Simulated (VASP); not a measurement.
# GaAs in VASP: further runs

Runs on GaAs. Level: PBE. Tasks: single point.

All numbers are computed with VASP 6.6.1; they aren't measurements. Logs are shortened: lines on timing, memory, paths and dates and some standing lists are left out, and cuts for length are marked.

## 1. The cell of the first run

The structure is tetragonal, space group I-4m2 (No. 119). The conventional cell has a = 3.983 Å, b = 3.983 Å, c = 5.666 Å, α = 90.00°, β = 90.00°, γ = 90.00°. Within 3.2 Å of Ga (site symmetry -4m2) lie 4 As at 2.44 Å. Within 3.2 Å of As (site symmetry -4m2) lie 4 Ga at 2.44 Å.

## 2. Single point, PBE (biaxial xy strain -0.6%)

Contents of INCAR:

```
ALGO = Normal
EDIFF = 1E-6
ENCUT = 510
GGA = PE
GGA_COMPAT = False
ISIF = 2
ISMEAR = -1
LASPH = True
LCHARG = True
LELF = True
LREAL = False
LVHAR = True
LWAVE = False
NBANDS = 21
NELM = 120
PREC = Accurate
SIGMA = 0.02
```

Contents of KPOINTS:

```
k-points
0
Gamma
  8 8 8
```

Contents of POSCAR:

```
GaAs
1.0
    0.0000000000      2.8166532013      2.8330850948
    2.8166532013      0.0000000000      2.8330850948
    2.8166532013      2.8166532013      0.0000000000
Ga As
1 1
Direct
    0.0000000000      0.0000000000      0.0000000000
    0.2500000000      0.2500000000      0.2500000000
```

Potentials or basis: VASP PAW PBE potentials, release 64 (Ga_d, As_d).

Launch:

```sh
$ cat potpaw_PBE.64/Ga_d/POTCAR potpaw_PBE.64/As_d/POTCAR > POTCAR
$ mpirun -np 1 vasp_std > vasp.out
```

OUTCAR:

```text
EDIFF = 1E-6
   ENCUT = 510
   GGA = PE
   ISIF = 2
   ISMEAR = -1
   LASPH = True
   LREAL = False
   NELM = 120
   PREC = Accurate

 ion  position               nearest neighbor table
   1  0.000  0.000  0.000-   2 2.44   2 2.44   2 2.44   2 2.44
   2  0.250  0.250  0.250-   1 2.44   1 2.44   1 2.44   1 2.44

  LATTYP: Found a body centered tetragonal cell.
 ALAT       =     3.9833491578
 C/A-ratio  =     1.4224638527

  Lattice vectors:

 A1 = (  -2.8166532013,   0.0000000000,   2.8330850948)
 A2 = (   2.8166532013,   0.0000000000,   2.8330850948)
 A3 = (   0.0000000000,   2.8166532013,  -2.8330850948)

Analysis of symmetry for initial positions (statically):
=====================================================================
 Subroutine PRICEL returns:
 Original cell was already a primitive cell.

 Routine SETGRP: Setting up the symmetry group for a
 body centered tetragonal supercell.

 Subroutine GETGRP returns: Found  8 space group operations
 (whereof  8 operations were pure point group operations)
 out of a pool of 16 trial point group operations.

The static configuration has the point symmetry D_2d.

Analysis of symmetry for dynamics (positions and initial velocities):
=====================================================================
 Subroutine PRICEL returns:
 Original cell was already a primitive cell.

 Routine SETGRP: Setting up the symmetry group for a
 body centered tetragonal supercell.

 Subroutine GETGRP returns: Found  8 space group operations
 (whereof  8 operations were pure point group operations)
 out of a pool of 16 trial point group operations.

The dynamic configuration has the point symmetry D_2d.

 Subroutine INISYM returns: Found  8 space group operations
 (whereof  8 operations are pure point group operations),
 and found     1 'primitive' translations

----------------------------------------------------------------------------------------

                                     Primitive cell

  volume of cell :      44.9528

  direct lattice vectors                    reciprocal lattice vectors
     0.000000000  2.816653201  2.833085095    -0.177515642  0.177515642  0.176486051
     2.816653201  0.000000000  2.833085095     0.177515642 -0.177515642  0.176486051
     2.816653201  2.816653201  0.000000000     0.177515642  0.177515642 -0.176486051

  length of vectors
     3.994985158  3.994985158  3.983349158     0.306872827  0.306872827  0.306872827

  position of ions in fractional coordinates (direct lattice)
     0.000000000  0.000000000  0.000000000
     0.250000000  0.250000000  0.250000000

  ion indices of the primitive-cell ions
   primitive index   ion index
                 1           1
                 2           2

----------------------------------------------------------------------------------------

 KPOINTS: k-points

Automatic generation of k-mesh.
 Grid dimensions read from file:
 generate k-points for:    8    8    8

 Generating k-lattice:

  Cartesian coordinates                     Fractional coordinates (reciprocal lattice)
    -0.022189455  0.022189455  0.022060756     0.125000000  0.000000000  0.000000000
     0.022189455 -0.022189455  0.022060756     0.000000000  0.125000000  0.000000000
     0.022189455  0.022189455 -0.022060756    -0.000000000 -0.000000000  0.125000000

  Length of vectors
     0.038359103  0.038359103  0.038359103

  Shift w.r.t. Gamma in fractional coordinates (k-lattice)
     0.000000000  0.000000000  0.000000000

 Subroutine IBZKPT returns following result:
 ===========================================

 Found     59 irreducible k-points:

 Following reciprocal coordinates:
            Coordinates               Weight
  0.000000  0.000000  0.000000      1.000000
  0.125000  0.000000  0.000000      8.000000
  0.250000  0.000000  0.000000      8.000000
  0.375000 -0.000000  0.000000      8.000000
  0.500000  0.000000  0.000000      4.000000
  0.125000  0.125000  0.000000      2.000000
[... 16 lines left out ...]
  0.250000  0.000000  0.125000     16.000000
  0.375000 -0.000000  0.125000     16.000000
 [... further k-points ...]
   k-points           NKPTS =     59   k-points in BZ     NKDIM =     59   number of bands    NBANDS=     21
   number of dos      NEDOS =    301   number of ions     NIONS =      2
   total plane-waves  NPLWV =  27000
   dimension x,y,z NGX =    30 NGY =   30 NGZ =   30
   dimension x,y,z NGXF=    60 NGYF=   60 NGZF=   60
   ions per type =               1   1
   NGX,Y,Z   is equivalent  to a cutoff of  12.48, 12.48, 12.52 a.u.
   NGXF,Y,Z  is equivalent  to a cutoff of  24.97, 24.97, 25.04 a.u.
 SYSTEM =  unknown system
   PREC   = accura    normal or accurate (medium, high low for compatibility)
   ISTART =      0    job   : 0-new  1-cont  2-samecut
   ICHARG =      2    charge: 1-file 2-atom 10-const
   ISPIN  =      1    spin polarized calculation?
   LNONCOLLINEAR =      F non collinear calculations
   LSORBIT =      F    spin-orbit coupling
   LASPH  =      T    aspherical Exc in radial PAW
   ENCUT  =  510.0 eV  37.48 Ry    6.12 a.u.   7.36  7.36  7.33*2*pi/ulx,y,z
   NELM   =    120;   NELMIN=  2; NELMDL= -5     # of ELM steps
   EDIFF  = 0.1E-05   stopping-criterion for ELM
   LREAL  =      F    real-space projection
   EDIFFG = 0.1E-04   stopping-criterion for IOM
   NSW    =      0    number of steps for IOM
   IBRION =     -1    ionic relax: 0-MD 1-quasi-New 2-CG
   NFREE  =      0    steps in history (QN), initial steepest desc. (CG)
   ISIF   =      2    stress and relaxation
   ISYM   =      2    0-nonsym 1-usesym 2-fastsym
   POTIM  = 0.5000    time-step for ionic-motion
   TEBEG  =    0.0;   TEEND  =   0.0 temperature during run
   PSTRESS=    0.0 pullay stress
   NELECT =      28.0000    total number of electrons
   NUPDOWN=      -1.0000    fix difference up-down
   EMIN   =  10.00;   EMAX   =-10.00  energy-range for DOS
   EFERMI =   0.00;   METHOD = LEGACY
   ISMEAR =    -1;   SIGMA  =   0.02  broadening in eV -4-tet -1-fermi 0-gaus
   EFERMI_NEDOS =   21; number of points for ismear=-14 and -15
   IALGO  =     38    algorithm
   IMIX   =      4    mixing-type and parameters
     AMIX     =   0.40;   BMIX     =  1.00
     AMIX_MAG =   1.60;   BMIX_MAG =  1.00
  volume/ion in A,a.u.               =      22.48       151.68
  Fermi-wavevector in a.u.,A,eV,Ry     =   1.398112  2.642049 26.595552  1.954718
  Thomas-Fermi vector in A             =   2.521302
   LORBIT       =      0    0 simple, 1 ext, 2 COOP (PROOUT), +10 PAW based schemes
   GGA     = PE    functional components
   LHFCALC =     F    Hartree Fock is set to
   AEXX    =    0.0000 exact exchange contribution
   IVDW    =     0    specifies the selected vdW correction
   LEPSILON=     F    determine dielectric tensor
   LRPA    =     F    only Hartree local field effects (RPA)
 non-spin polarized calculation
  energy-cutoff  :      510.00
  volume of cell :       44.95
 maximum number of plane-waves:      1227
 NGX is ok and might be reduce to    30
   NGX = 15   NGY = 15   NGZ = 15

 number of electron      28.0000015 magnetization

 Free energy of the ion-electron system (eV)
  ---------------------------------------------------
  ext. energy  EPLUGINS =         0.00000000
  ---------------------------------------------------
  free energy    TOTEN  =        -8.25611386 eV

  energy without entropy =       -8.25611386  energy(sigma->0) =       -8.25611386

 E-fermi :   3.4662     XC(G=0):  -9.9411

 val. band max:        3.1866905833   @ k =   0.0000   0.0000   0.0000
 cond. band min:       3.7300178726   @ k =   0.0000   0.0000   0.0000
 fundamental gap:      0.5433272892
 Fermi energy:         3.4662065636

 k-point     1 :       0.0000    0.0000    0.0000
  band No.  band energies     occupation
      1     -31.9581      2.00000
      2     -31.9581      2.00000
      3     -31.9575      2.00000
      4     -31.9478      2.00000
      5     -31.9471      2.00000
      6     -11.6354      2.00000
[... 13 lines left out ...]
     20      13.3259      0.00000
     21      13.4423      0.00000

 k-point     2 :       0.1250    0.0000    0.0000
  band No.  band energies     occupation
      1     -31.9580      2.00000
      2     -31.9579      2.00000
      3     -31.9574      2.00000
      4     -31.9477      2.00000
      5     -31.9471      2.00000
      6     -11.6484      2.00000
[... 13 lines left out ...]
     20      12.4585      0.00000
     21      12.5396      0.00000

 k-point     3 :       0.2500    0.0000    0.0000
  band No.  band energies     occupation
      1     -31.9579      2.00000
      2     -31.9576      2.00000
      3     -31.9571      2.00000
      4     -31.9476      2.00000
      5     -31.9470      2.00000
      6     -11.6788      2.00000
[... 13 lines left out ...]
     20      12.2520      0.00000
     21      12.2673      0.00000

 k-point     4 :       0.3750   -0.0000    0.0000
  band No.  band energies     occupation
      1     -31.9578      2.00000
      2     -31.9573      2.00000
      3     -31.9568      2.00000
      4     -31.9476      2.00000
      5     -31.9469      2.00000
      6     -11.7058      2.00000
[... 13 lines left out ...]
     20      13.4219      0.00000
     21      13.4475      0.00000

 k-point     5 :       0.5000    0.0000    0.0000
  band No.  band energies     occupation
      1     -31.9578      2.00000
      2     -31.9572      2.00000
      3     -31.9567      2.00000
      4     -31.9475      2.00000
      5     -31.9469      2.00000
      6     -11.7163      2.00000
[... 13 lines left out ...]
     20      15.1041      0.00000
     21      15.1570      0.00000

 k-point     6 :       0.1250    0.1250    0.0000
  band No.  band energies     occupation
      1     -31.9578      2.00000
      2     -31.9578      2.00000
      3     -31.9577      2.00000
      4     -31.9478      2.00000
      5     -31.9470      2.00000
      6     -11.6570      2.00000
[... 13 lines left out ...]
     20      12.0788      0.00000
     21      13.6968      0.00000

 k-point     7 :       0.2500    0.1250    0.0000
  band No.  band energies     occupation
      1     -31.9577      2.00000
      2     -31.9575      2.00000
      3     -31.9575      2.00000
      4     -31.9479      2.00000
      5     -31.9468      2.00000
      6     -11.6807      2.00000
[... 13 lines left out ...]
     20      13.2995      0.00000
     21      13.4731      0.00000
[... 291 lines left out ...]
      1     -31.9578      2.00000
      2     -31.9567      2.00000
      3     -31.9565      2.00000
      4     -31.9480      2.00000
      5     -31.9465      2.00000
      6     -11.7369      2.00000
[... 13 lines left out ...]
     20      13.8068      0.00000
     21      17.4762      0.00000

 k-point    21 :       0.5000    0.5000    0.0000
  band No.  band energies     occupation
      1     -31.9585      2.00000
      2     -31.9562      2.00000
      3     -31.9562      2.00000
      4     -31.9483      2.00000
      5     -31.9462      2.00000
      6     -11.7483      2.00000
[... 13 lines left out ...]
     20      16.5637      0.00000
     21      16.7005      0.00000

 k-point    22 :       0.1250    0.0000    0.1250
  band No.  band energies     occupation
      1     -31.9582      2.00000
      2     -31.9578      2.00000
      3     -31.9572      2.00000
      4     -31.9477      2.00000
      5     -31.9471      2.00000
      6     -11.6558      2.00000
[... 13 lines left out ...]
     20      12.1074      0.00000
     21      13.6114      0.00000

 k-point    23 :       0.2500    0.0000    0.1250
  band No.  band energies     occupation
      1     -31.9582      2.00000
      2     -31.9575      2.00000
      3     -31.9569      2.00000
      4     -31.9476      2.00000
      5     -31.9471      2.00000
      6     -11.6801      2.00000
[... 13 lines left out ...]
     20      13.3011      0.00000
     21      13.4381      0.00000

 k-point    24 :       0.3750   -0.0000    0.1250
  band No.  band energies     occupation
      1     -31.9581      2.00000
      2     -31.9573      2.00000
      3     -31.9567      2.00000
      4     -31.9475      2.00000
      5     -31.9470      2.00000
      6     -11.7050      2.00000
[... 13 lines left out ...]
     20      13.4120      0.00000
     21      14.2661      0.00000

 [... further k-points ...]

------------------------ aborting loop because EDIFF is reached ----------------------------------------

  FORCE on cell =-STRESS in cart. coord.  units (eV):
  Direction    XX          YY          ZZ          XY          YZ          ZX
  --------------------------------------------------------------------------------------
  -------------------------------------------------------------------------------------
  Total        1.0429118      1.0429118      0.9448111      0.0000000     -0.0000000      0.0000000
  in kB       37.1707891     37.1707891     33.6743477      0.0000000     -0.0000000      0.0000000
  external PRESSURE =      36.0053086 kB  Pullay stress =       0.0000000 kB

 VOLUME and BASIS-vectors are now :
 -----------------------------------------------------------------------------
  energy-cutoff  :      510.00
  volume of cell :       44.95
      direct lattice vectors                 reciprocal lattice vectors
     0.000000000  2.816653201  2.833085095    -0.177515642  0.177515642  0.176486051
     2.816653201  0.000000000  2.833085095     0.177515642 -0.177515642  0.176486051
     2.816653201  2.816653201  0.000000000     0.177515642  0.177515642 -0.176486051

 POSITION                                       TOTAL-FORCE (eV/Angst)
 -----------------------------------------------------------------------------------
      0.00000      0.00000      0.00000         0.000000      0.000000      0.000000
      1.40833      1.40833      1.41654        -0.000000     -0.000000     -0.000000
 -----------------------------------------------------------------------------------
    total drift:                               -0.000001     -0.000001      0.000000

  FREE ENERGIE OF THE ION-ELECTRON SYSTEM (eV)
  ---------------------------------------------------
  free  energy   TOTEN  =        -8.2561138647 eV

  energy  without entropy=       -8.2561138605  energy(sigma->0) =       -8.25611386
```

Run time: 47 s. Hardware: 1 thread of Intel Xeon Platinum 8259CL at 2.50GHz (Skylake/Cascade Lake), shared host; peak memory 0.2 GiB.

Results:

```
Free energy            : -8.2561 eV
Pressure               : 3.6 GPa
Band gap on the k mesh : 0.54 eV
```

Stress tensor (GPa, compression positive):
```
3.72 0.00 0.00
0.00 3.72 0.00
0.00 0.00 3.37
```

Levels at points of the mesh, in eV from the valence-band top:
```csv
k point,band 11,band 12,band 13,band 14,band 15,band 16,band 17,band 18
"(0.00, 0.00, 0.00)",-12.77,-0.03,0.00,0.00,0.54,3.72,3.72,3.74
"(0.50, 0.00, 0.00)",-10.99,-6.67,-1.18,-1.13,1.01,4.62,4.66,7.76
"(0.50, 0.50, 0.00)",-10.27,-6.87,-2.68,-2.68,1.47,1.68,10.21,10.21
"(0.50, 0.00, 0.50)",-10.24,-6.83,-2.72,-2.71,1.44,1.63,10.19,10.23
```

Caveat: the cell differs from its parent crystal (biaxial xy strain -0.6%); the cell stands under pressure; semilocal functionals underestimate gaps, and a narrow one can read as zero.

(Part 1 of 2 ends here.)
